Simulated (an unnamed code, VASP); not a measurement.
## MoS2 in VASP and in the unnamed code

File POSCAR:

```
MoS2
1.0
    3.1838772673      0.0000000000      0.0000000000
   -1.5919386337      2.7573185960      0.0000000000
    0.0000000000      0.0000000000     30.5725179208
Mo S
1 2
Direct
    0.3333333333      0.6666666667      0.2943820337
    0.6666666667      0.3333333333      0.3451609902
    0.6666666667      0.3333333333      0.2436030772
```

INCAR.step1

```
  PREC = Accurate
  ENCUT = 520
  EDIFF = 1E-5
  ISMEAR = 0
  SIGMA = 0.01
  LREAL = False
  LASPH = True
  NELM = 80
  ALGO = Normal
  ISIF = 2
  LWAVE = True
  LCHARG = False
  LDIPOL = True
  IDIPOL = 3
  DIPOL = 0.5 0.5 0.294
  NBANDS = 20
  GGA = PE
```

Contents of INCAR.step2:

```
  PREC = Accurate
  ENCUT = 520
  EDIFF = 1E-6
  ISMEAR = 0
  SIGMA = 0.01
  LREAL = False
  LASPH = True
  NELM = 80
  ALGO = Normal
  ISIF = 2
  LWAVE = False
  LCHARG = False
  LDIPOL = True
  IDIPOL = 3
  DIPOL = 0.5 0.5 0.294
  METAGGA = R2SCAN
  LHFCALC = True
  AEXX = 0.25
  LMIXTAU = True
  PRECFOCK = Normal
  NBANDS = 20
  ISTART = 1
```

Contents of KPOINTS:

```
regular mesh
0
Gamma
  6 6 1
```

Input for the unnamed code:

```yaml
crystal:
  lattice:
    - [3.1838772673, 0.0, 0.0]
    - [-1.5919386337, 2.757318596, 0.0]
    - [0.0, 0.0, 30.5725179208]
  atoms:
    - { symbol: Mo, position: [0.3333333333, 0.6666666667, 0.2943820337] }
    - { symbol: S, position: [0.6666666667, 0.3333333333, 0.3451609902] }
    - { symbol: S, position: [0.6666666667, 0.3333333333, 0.2436030772] }
  periodic: [true, true, false]
kpoints:
  mp_grid: { grid: [6, 6, 1] }
  band_path:
    path: [[0.0, 0.0, 0.0], [0.5, 0.0, 0.0], [0.3333333333, 0.3333333333, 0.0]]
    npoints: 1
hamiltonian:
  xc: r2scan0
scf:
  occupations: { method: fixed }
  n_extra_bands: 4
output:
  forces: true
  stress: true
  eigenvalues: true
  write_density: true
  write_potential: true
  elf: true
  volumetric_format: npy
```

Alike in both runs: task single point; functional r2SCAN0; k mesh 6 × 6 × 1; no spin polarisation.

|  | VASP | unnamed code |
| --- | --- | --- |
| version | VASP 6.6.1 | unnamed code |
| potentials or method | VASP PAW PBE potentials, release 64 (Mo_sv, S) | plane waves, PAW |
| plane-wave cutoff (eV) | 520 | 500 |
| occupations | gaussian, width 0.01 eV | fixed |
| valence electrons in the cell | 26 | 26 |

```tsv
	VASP	unnamed code	unnamed code less VASP
gap on the k mesh at the Fermi level (eV)	2.88	2.84	-0.037
rms of the force components (eV/Å)	0.202	0.198	-0.0043
```

VASP's potentials were made for PBE, not for r2SCAN0. Atom by atom the forces differ by 0.004 eV/Å (rms over components). The unnamed code's warnings: stress exchange threshold loose, stress scf threshold loose, xc potential rough in thin density.

Cost of the runs:

|  | VASP | unnamed code |
| --- | --- | --- |
| wall time | not given | 85 s |
| run on | 1 core | 4 threads |
| processor | AMD EPYC 7R43 (Zen 3) | Arm Neoverse V2 |
| launch command | `mpirun -np 1 vasp_std > vasp.out` | `dft run input.yaml --threads 4 --pin off --max-ram 7372MiB --backend cpu --events-out ev --progress --plain --runs-dir out` |

Each run was timed once on a shared host, so it is rough. A time includes anything else that the run computed. The unnamed code was a development build.
